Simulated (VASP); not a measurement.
Here is a VASP 6.6.1 calculation.

The input INCAR:

```
SYSTEM = SnHSe
  PREC = Accurate
  ENCUT = 520
  EDIFF = 1E-7
  ISMEAR = 0
  SIGMA = 0.05
  LREAL = .FALSE.
  LASPH = .TRUE.
  NELM = 60
  ALGO = Normal
  ISIF = 2
  LWAVE = .FALSE.
  LCHARG = .FALSE.
  GGA = PE
  NBANDS = 54
```

Contents of KPOINTS:

```
Automatic mesh
0
G
  1 1 5
  0 0 0
```

The input POSCAR:

```
SnHSe
1.0
   17.3000000000      0.0000000000      0.0000000000
    0.0000000000     10.9000000000      0.0000000000
    0.0000000000      0.0000000000      6.7797015376
Sn Se H
4 4 4
Direct
    0.5565644871      0.4286591373      0.3333333333
    0.6696934613      0.4286591373      0.8333333333
    0.3303065387      0.4286591373      0.3333333333
    0.4434355129      0.4286591373      0.8333333333
    0.6696934613      0.5713408627      0.1666666667
    0.4434355129      0.5713408627      0.1666666667
    0.5565644871      0.5713408627      0.6666666667
    0.3303065387      0.5713408627      0.6666666667
    0.7406223689      0.5181168468      0.7288376931
    0.2593776311      0.5181168468      0.2288376931
    0.7303129346      0.4948857273      0.2559739871
    0.2696870654      0.4948857273      0.7559739871
```

Potentials or basis: VASP PAW PBE potentials, release 64 (Sn_d, Se, H).

Command:

```bash
$ cat potpaw_PBE.64/Sn_d/POTCAR potpaw_PBE.64/Se/POTCAR potpaw_PBE.64/H/POTCAR > POTCAR
$ mpirun -np 1 vasp_std > vasp.out
```

(1) Predict the largest force.

(2) Predict the band gap on the k mesh.

Answers

(1) 1.067 eV/Å.

(2) 2.49 eV.

Caveat: spin-orbit coupling is left out, which moves the levels of the heavy elements.

Timing: the PBE single point behind this (12 atoms in its input) took 13 min of wall time on one MPI rank of AMD EPYC 7R43 (Zen 3). The host was shared with other jobs, which can slow a run.
